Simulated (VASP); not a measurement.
Here is a VASP 6.6.1 calculation.

The input INCAR:

```
ALGO = Normal ; EDIFF = 1E-6
ENCUT = 500 ; GGA_COMPAT = False
ISIF = 2 ; ISMEAR = -1
LASPH = True ; LCHARG = False
LREAL = False ; LWAVE = False
NBANDS = 11 ; NELM = 120
PREC = Accurate ; SIGMA = 0.08
```

Contents of KPOINTS:

```
k-points
0
Gamma
  20 20 20
```

Contents of POSCAR:

```
Pd
1.0
    0.0000000000      1.6285068183      1.6285068183
    1.6285068183      0.0000000000      1.6285068183
    1.6285068183      1.6285068183      0.0000000000
Pd
1
Direct
    0.0000000000      0.0000000000      0.0000000000
```

Potentials or basis: VASP PAW LDA potentials, release 64 (Pd).

The run is started by

```bash
$ cat potpaw_LDA.64/Pd/POTCAR > POTCAR
$ mpirun -np 1 vasp_std > vasp.out
```

(1) What does it give for the pressure?

(2) What does it give for the band gap on the k mesh?

Answers

(1) 404.9 GPa.

(2) zero (bands 5 and 6 overlap by 4.00 eV).

Caveat: the cell stands under pressure.

Run time: the LDA single point behind this needed 21 s of wall time on one MPI rank of Intel Xeon 8481C. The host was shared with other jobs.
